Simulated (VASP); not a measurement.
Here is a VASP 6.6.1 calculation.

POSCAR

```
SiC
1.0
    3.0753564100      0.0000000000      0.0000000000
   -1.5376782050      2.6633367767      0.0000000000
    0.0000000000      0.0000000000      5.0481087359
Si C
2 2
Direct
    0.3333333333      0.6666666667      0.4995917744
    0.6666666667      0.3333333333      0.9995917744
    0.3333333333      0.6666666667      0.8754082256
    0.6666666667      0.3333333333      0.3754082256
```

Contents of INCAR.step1:

```
ALGO     = Normal         # electronic algorithm
EDIFF    = 1E-8           # SCF threshold, eV
ENCUT    = 500            # plane-wave cutoff, eV
GGA      = PE             # functional
ISMEAR   = 0              # smearing method
LASPH    = True           # aspherical terms in the spheres
LCHARG   = False          # write CHGCAR
LREAL    = False          # projectors in reciprocal space
LWAVE    = True           # write WAVECAR
NELM     = 60             # most SCF steps
PREC     = Accurate       # precision mode
SIGMA    = 0.01           # smearing width, eV
```

File INCAR.step2:

```
ALGO     = Exact          # electronic algorithm
EDIFF    = 1E-8           # SCF threshold, eV
ENCUT    = 500            # plane-wave cutoff, eV
GGA      = PE             # functional
ISMEAR   = 0              # smearing method
ISTART   = 1            
LASPH    = True           # aspherical terms in the spheres
LCHARG   = False          # write CHGCAR
LOPTICS  = True           # frequency-dependent dielectric function
LREAL    = False          # projectors in reciprocal space
LWAVE    = True           # write WAVECAR
NBANDS   = 293            # bands
NELM     = 1              # most SCF steps
PREC     = Accurate       # precision mode
SIGMA    = 0.01           # smearing width, eV
```

INCAR.step3

```
ALGO     = EVGW0          # electronic algorithm
EDIFF    = 1E-8           # SCF threshold, eV
ENCUT    = 500            # plane-wave cutoff, eV
ENCUTGW  = 200            # cutoff of the response function
GGA      = PE             # functional
ISMEAR   = 0              # smearing method
ISTART   = 1            
LASPH    = True           # aspherical terms in the spheres
LCHARG   = False          # write CHGCAR
LREAL    = False          # projectors in reciprocal space
LWAVE    = False          # write WAVECAR
NBANDS   = 293            # bands
NBANDSGW = 16           
NELMGW   = 1            
NOMEGA   = 96             # frequency points
OMEGAMAX = 20           
PREC     = Accurate       # precision mode
PRECFOCK = Fast         
SIGMA    = 0.01           # smearing width, eV
```

The input KPOINTS:

```
k-points
0
Gamma
  6 6 4
```

Potentials or basis: VASP PAW PBE potentials, release 64 (Si_GW, C_GW).

Command:

```console
$ cat potpaw_PBE.64/Si_GW/POTCAR potpaw_PBE.64/C_GW/POTCAR > POTCAR
$ cp INCAR.step1 INCAR
$ mpirun -np 1 vasp_std > vasp.out
$ cp INCAR.step2 INCAR
$ mpirun -np 1 vasp_std > vasp.out
$ cp INCAR.step3 INCAR
$ mpirun -np 1 vasp_std > vasp.out
```

Task: What does it give for the quasiparticle gap?

Result: 3.14 eV.

Task: Predict the least direct quasiparticle gap.

Result: 5.02 eV.

Task: Predict the band gap of the starting levels on the mesh.

Result: 2.27 eV.

Task: Estimate the least direct gap of the starting levels on the mesh.

Result: 3.97 eV.

Caveat: the k points lie up to 0.39 Å⁻¹ apart; bands, screening cutoff and mesh are small and nothing is extrapolated, so the quasiparticle values aren't converged.

Time and hardware: the VASP run behind this (4 atoms in its input) took 24 min on one MPI rank of Intel Xeon Platinum 8559C (Emerald Rapids). The host was shared with other jobs.
